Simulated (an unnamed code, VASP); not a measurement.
# One calculation of AlCo3, two programs

The input INCAR:

```
  ALGO = Normal
  EDIFF = 1E-6
  ENCUT = 600
  GGA = PS
  GGA_COMPAT = False
  ISIF = 2
  ISMEAR = -1
  ISPIN = 2
  LASPH = True
  LCHARG = False
  LMAXMIX = 4
  LORBIT = 11
  LREAL = False
  LWAVE = False
  MAGMOM = 2 2 2 0
  NBANDS = 39
  NELM = 200
  PREC = Accurate
  SIGMA = 0.05
```

File KPOINTS:

```
k-points
0
Gamma
  8 8 8
```

File POSCAR:

```
AlCo3
1.0
    3.5749480000      0.0000000000      0.0000000000
    0.0000000000      3.5749480000      0.0000000000
    0.0000000000      0.0000000000      3.5749480000
Co Al
3 1
Direct
    0.0000000000      0.5000000000      0.5000000000
    0.5000000000      0.0000000000      0.5000000000
    0.5000000000      0.5000000000      0.0000000000
    0.0000000000      0.0000000000      0.0000000000
```

File input.yaml:

```yaml
crystal:
  lattice:
    - [3.574948, 0.0, 0.0]
    - [0.0, 3.574948, 0.0]
    - [0.0, 0.0, 3.574948]
  atoms:
    - { symbol: Co, position: [0.0, 0.5, 0.5], spin: 2.0 }
    - { symbol: Co, position: [0.5, 0.0, 0.5], spin: 2.0 }
    - { symbol: Co, position: [0.5, 0.5, 0.0], spin: 2.0 }
    - { symbol: Al, position: [0.0, 0.0, 0.0] }
hamiltonian:
  xc: pbesol
  pseudopotentials: { kind: paw }
magnetization:
  spin_polarized: true
kpoints:
  mp_grid: { grid: [8, 8, 8] }
scf:
  occupations: { method: fermi_dirac, width: 0.05 }
output:
  forces: true
  stress: true
  eigenvalues: true
  write_density: true
  write_potential: true
  elf: true
  volumetric_format: npy
```

Alike in both runs: task single point; functional PBEsol; k mesh 8 × 8 × 8; occupations fermi-dirac, width 0.05 eV; collinear spin.

|  | VASP | unnamed code |
| --- | --- | --- |
| version | VASP 6.6.1 | unnamed code |
| potentials or method | VASP PAW PBE potentials, release 64 (Co_sv, Al) | unnamed-code PAW |
| plane-wave cutoff (eV) | 600 | 420 |
| valence electrons in the cell | 54 | 54 |

```tsv
	VASP	unnamed code	unnamed code less VASP
gap on the k mesh at the Fermi level (eV)	none	none	-
pressure (GPa)	-9.8	-7.4	+2.41
net moment per atom (μB)	0.96	0.96	+0.001
size of the moment on the site where the two differ most (μB)	1.32	1.34	+0.022
```

VASP's potentials were made for PBE, not for PBEsol. Site moments also hang on the region over which each program counts them. A gap of «none» marks a metal or a gap that the smearing closes.

Cost of the runs:

- unnamed code: 7.5 s of wall time on 1 thread of an Intel Xeon at 2.3 GHz, started by `dft run input.yaml --threads 1 --pin off --max-ram 3584MiB --backend cpu --events-out ev --progress --plain --runs-dir out`.

Each run was timed once on a shared host, so it is rough. A run may also have computed things that aren't shown. The unnamed code was a development build.
